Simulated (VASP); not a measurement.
# WSe2 (R3m) in VASP: single point with PBE

Aim: the single point of WSe2 with PBE.

Everything below comes from runs of VASP 6.6.1. Logs are shortened: lines on timing, memory, paths and dates and some standing lists are left out, and cuts for length are marked.

## 1. The cell of the first run

It takes space group R3m (No. 160, trigonal). The conventional cell has a = 3.321 Å, b = 3.321 Å, c = 22.817 Å, α = 90.00°, β = 90.00°, γ = 120.00°. Within 3.4 Å of W (site symmetry 3m) lie 6 Se at 2.55 Å and 6 W at 3.32 Å. Se (site symmetry 3m) has 3 W at 2.55 Å and 7 Se at 3.32 to 3.36 Å within 3.4 Å. Within 3.4 Å of Se (site symmetry 3m) lie 3 W at 2.55 Å and 7 Se at 3.32 to 3.36 Å.

## 2. Single point, PBE

INCAR reads:

```
SYSTEM = WSe2
PREC     = Accurate       ! precision mode
ENCUT    = 520            ! plane-wave cutoff, eV
EDIFF    = 1E-7           ! SCF threshold, eV
ISMEAR   = 0              ! smearing method
SIGMA    = 0.02           ! smearing width, eV
LREAL    = .FALSE.        ! projectors in reciprocal space
LASPH    = .TRUE.         ! aspherical terms in the spheres
NELM     = 60             ! most SCF steps
ALGO     = Normal         ! electronic algorithm
ISIF     = 2              ! what is computed and relaxed
LWAVE    = .FALSE.        ! write WAVECAR
LCHARG   = .TRUE.         ! write CHGCAR
GGA      = PE             ! functional
LELF     = .TRUE.         ! ELF
LVHAR    = .TRUE.       
NBANDS   = 20             ! bands
```

KPOINTS reads:

```
regular mesh
0
G
  12 12 12
  0 0 0
```

POSCAR reads:

```
WSe2
1.0
    1.6604486082      0.9586604509      7.6055404551
   -1.6604486082      0.9586604509      7.6055404551
    0.0000000000     -1.9173209019      7.6055404551
W Se
1 2
Direct
    0.6667789524      0.6667789524      0.6667789524
    0.4069893093      0.4069893093      0.4069893093
    0.2598987383      0.2598987383      0.2598987383
```

Potentials or basis: VASP PAW PBE potentials, release 64 (W_sv, Se).

Command:

```bash
$ cat potpaw_PBE.64/W_sv/POTCAR potpaw_PBE.64/Se/POTCAR > POTCAR
$ mpirun -np 1 vasp_std > vasp.out
```

OUTCAR:

```text
SYSTEM = WSe2
   PREC = Accurate
   ENCUT = 520
   EDIFF = 1E-7
   ISMEAR = 0
   LREAL = .FALSE.
   LASPH = .TRUE.
   NELM = 60
   ISIF = 2
   GGA = PE

 ion  position               nearest neighbor table
   1  0.667  0.667  0.667-   2 2.55   2 2.55   2 2.55   3 2.55   3 2.55   3 2.55
   2  0.407  0.407  0.407-   1 2.55   1 2.55   1 2.55
   3  0.260  0.260  0.260-   1 2.55   1 2.55   1 2.55

  LATTYP: Found a trigonal (rhomboedric) cell.
 ALAT       =     7.8434918917
 COS(alpha) =     0.9103682308

  Lattice vectors:

 A1 = (   1.6604486082,   0.9586604509,   7.6055404551)
 A2 = (  -1.6604486082,   0.9586604509,   7.6055404551)
 A3 = (   0.0000000000,  -1.9173209019,   7.6055404551)

Analysis of symmetry for initial positions (statically):
=====================================================================
 Subroutine PRICEL returns:
 Original cell was already a primitive cell.

 Routine SETGRP: Setting up the symmetry group for a
 trigonal (rhombohedral) supercell.

 Subroutine GETGRP returns: Found  6 space group operations
 (whereof  6 operations were pure point group operations)
 out of a pool of 12 trial point group operations.

The static configuration has the point symmetry C_3v.

Analysis of symmetry for dynamics (positions and initial velocities):
=====================================================================
 Subroutine PRICEL returns:
 Original cell was already a primitive cell.

 Routine SETGRP: Setting up the symmetry group for a
 trigonal (rhombohedral) supercell.

 Subroutine GETGRP returns: Found  6 space group operations
 (whereof  6 operations were pure point group operations)
 out of a pool of 12 trial point group operations.

The dynamic configuration has the point symmetry C_3v.

 Subroutine INISYM returns: Found  6 space group operations
 (whereof  6 operations are pure point group operations),
 and found     1 'primitive' translations

----------------------------------------------------------------------------------------

                                     Primitive cell

  volume of cell :      72.6393

  direct lattice vectors                    reciprocal lattice vectors
     1.660448608  0.958660451  7.605540455     0.301123442  0.173853700  0.043827698
    -1.660448608  0.958660451  7.605540455    -0.301123442  0.173853700  0.043827698
     0.000000000 -1.917320902  7.605540455     0.000000000 -0.347707400  0.043827698

[... 82 lines left out ...]
   LASPH  =      T    aspherical Exc in radial PAW
   ENCUT  =  520.0 eV  38.22 Ry    6.18 a.u.  14.58 14.58 14.58*2*pi/ulx,y,z
   NELM   =     60;   NELMIN=  2; NELMDL= -5     # of ELM steps
   EDIFF  = 0.1E-06   stopping-criterion for ELM
   LREAL  =      F    real-space projection
   EDIFFG = 0.1E-05   stopping-criterion for IOM
   NSW    =      0    number of steps for IOM
   IBRION =     -1    ionic relax: 0-MD 1-quasi-New 2-CG
   NFREE  =      0    steps in history (QN), initial steepest desc. (CG)
   ISIF   =      2    stress and relaxation
   ISYM   =      2    0-nonsym 1-usesym 2-fastsym
   POTIM  = 0.5000    time-step for ionic-motion
   TEBEG  =    0.0;   TEEND  =   0.0 temperature during run
   PSTRESS=    0.0 pullay stress
   NELECT =      26.0000    total number of electrons
   NUPDOWN=      -1.0000    fix difference up-down
   EMIN   =  10.00;   EMAX   =-10.00  energy-range for DOS
   EFERMI =   0.00;   METHOD = LEGACY
   ISMEAR =     0;   SIGMA  =   0.02  broadening in eV -4-tet -1-fermi 0-gaus
   EFERMI_NEDOS =   21; number of points for ismear=-14 and -15
   IALGO  =     38    algorithm
   IMIX   =      4    mixing-type and parameters
     AMIX     =   0.40;   BMIX     =  1.00
     AMIX_MAG =   1.60;   BMIX_MAG =  1.00
  volume/ion in A,a.u.               =      24.21       163.40
  Fermi-wavevector in a.u.,A,eV,Ry     =   1.162364  2.196549 18.382691  1.351090
  Thomas-Fermi vector in A             =   2.298926
   LORBIT       =      0    0 simple, 1 ext, 2 COOP (PROOUT), +10 PAW based schemes
   GGA     = PE    functional components
   LHFCALC =     F    Hartree Fock is set to
   AEXX    =    0.0000 exact exchange contribution
   IVDW    =     0    specifies the selected vdW correction
   LEPSILON=     F    determine dielectric tensor
   LRPA    =     F    only Hartree local field effects (RPA)
 non-spin polarized calculation
 Gauss-broadening in eV      SIGMA  =   0.02
  energy-cutoff  :      520.00
  volume of cell :       72.64
 maximum number of plane-waves:      1975
   NGX = 29   NGY = 29   NGZ = 29

 number of electron      25.9999999 magnetization

 Free energy of the ion-electron system (eV)
  ---------------------------------------------------
  ext. energy  EPLUGINS =         0.00000000
  ---------------------------------------------------
  free energy    TOTEN  =       -21.62773949 eV

  energy without entropy =      -21.62773949  energy(sigma->0) =      -21.62773949

 E-fermi :   4.2809     XC(G=0):  -9.5361

 val. band max:        4.1621374837   @ k =  -0.1667   0.5000   0.1667
 cond. band min:       5.6642659314   @ k =  -0.1667   0.1667   0.0000
 fundamental gap:      1.5021284477
 Fermi energy:         4.2809134822

 k-point     1 :       0.0000    0.0000    0.0000
  band No.  band energies     occupation
      1     -69.9192      2.00000
      2     -34.1381      2.00000
      3     -34.0366      2.00000
      4     -34.0366      2.00000
      5     -10.5389      2.00000
      6      -9.2680      2.00000
[... 541 lines left out ...]
     19      11.8934      0.00000
     20      12.5997      0.00000

 [... further k-points ...]

------------------------ aborting loop because EDIFF is reached ----------------------------------------

  FORCE on cell =-STRESS in cart. coord.  units (eV):
  Direction    XX          YY          ZZ          XY          YZ          ZX
  --------------------------------------------------------------------------------------
  -------------------------------------------------------------------------------------
  Total        0.1001633      0.1001633      0.1543148      0.0000000     -0.0000000     -0.0000000
  in kB        2.2092631      2.2092631      3.4036621      0.0000000     -0.0000000     -0.0000000
  external PRESSURE =       2.6073961 kB  Pullay stress =       0.0000000 kB

 VOLUME and BASIS-vectors are now :
 -----------------------------------------------------------------------------
  energy-cutoff  :      520.00
  volume of cell :       72.64
      direct lattice vectors                 reciprocal lattice vectors
     1.660448608  0.958660451  7.605540455     0.301123442  0.173853700  0.043827698
    -1.660448608  0.958660451  7.605540455    -0.301123442  0.173853700  0.043827698
     0.000000000 -1.917320902  7.605540455     0.000000000 -0.347707400  0.043827698

 POSITION                                       TOTAL-FORCE (eV/Angst)
 -----------------------------------------------------------------------------------
      0.00000     -0.00000     15.21364         0.000000     -0.000000      0.000034
      0.00000     -0.00000      9.28612         0.000000     -0.000000      0.044591
      0.00000     -0.00000      5.93001         0.000000      0.000000     -0.044625
 -----------------------------------------------------------------------------------
    total drift:                               -0.000000     -0.000000      0.000082

  FREE ENERGIE OF THE ION-ELECTRON SYSTEM (eV)
  ---------------------------------------------------
  free  energy   TOTEN  =       -21.6277394933 eV

  energy  without entropy=      -21.6277394933  energy(sigma->0) =      -21.62773949
```

OSZICAR:

```text
N       E                     dE             d eps       ncg     rms          rms(c)
DAV:   1     0.184732161471E+03    0.18473E+03   -0.14487E+04  8768   0.122E+03
DAV:   2    -0.125347228997E+02   -0.19727E+03   -0.19034E+03  8944   0.307E+02
DAV:   3    -0.225016946005E+02   -0.99670E+01   -0.98524E+01  9536   0.652E+01
DAV:   4    -0.226444571278E+02   -0.14276E+00   -0.14263E+00  8920   0.826E+00
DAV:   5    -0.226460721492E+02   -0.16150E-02   -0.16149E-02  9128   0.995E-01    0.202E+01
DAV:   6    -0.218444297850E+02    0.80164E+00   -0.53061E+00  8188   0.145E+01    0.676E+00
DAV:   7    -0.216918926298E+02    0.15254E+00   -0.15745E+00  7916   0.649E+00    0.435E+00
DAV:   8    -0.216274492318E+02    0.64443E-01   -0.26442E-01  8740   0.335E+00    0.609E-01
DAV:   9    -0.216274822407E+02   -0.33009E-04   -0.13206E-02  8836   0.692E-01    0.355E-01
DAV:  10    -0.216276209359E+02   -0.13870E-03   -0.19977E-03  8280   0.341E-01    0.605E-02
DAV:  11    -0.216276873286E+02   -0.66393E-04   -0.21092E-04  8720   0.101E-01    0.509E-02
DAV:  12    -0.216277271410E+02   -0.39812E-04   -0.68162E-05  7952   0.506E-02    0.132E-02
DAV:  13    -0.216277386190E+02   -0.11478E-04   -0.22413E-05  8256   0.320E-02    0.445E-03
DAV:  14    -0.216277394437E+02   -0.82469E-06   -0.16702E-06  8660   0.775E-03    0.117E-03
DAV:  15    -0.216277394933E+02   -0.49644E-07   -0.18139E-07  7788   0.265E-03
   1 F= -.21627739E+02 E0= -.21627739E+02  d E =-.751187E-19
```

It took 22 min on 1 thread of AMD EPYC 7R43 (Zen 3), shared host; peak memory 0.58 GiB.

Results:

- Free energy: -21.6277 eV
- Pressure: 0.3 GPa
- Largest force: 0.045 eV/Å
- Band gap on the k mesh: 1.50 eV, indirect (least direct gap 1.55 eV)

Forces on the atoms (eV/Å):
```
W    0.000  0.000  0.000
Se   0.000  0.000  0.045
Se   0.000  0.000 -0.045
```

Caveat: spin-orbit coupling is left out, which moves the levels of the heavy elements. A k mesh can miss the band edges.
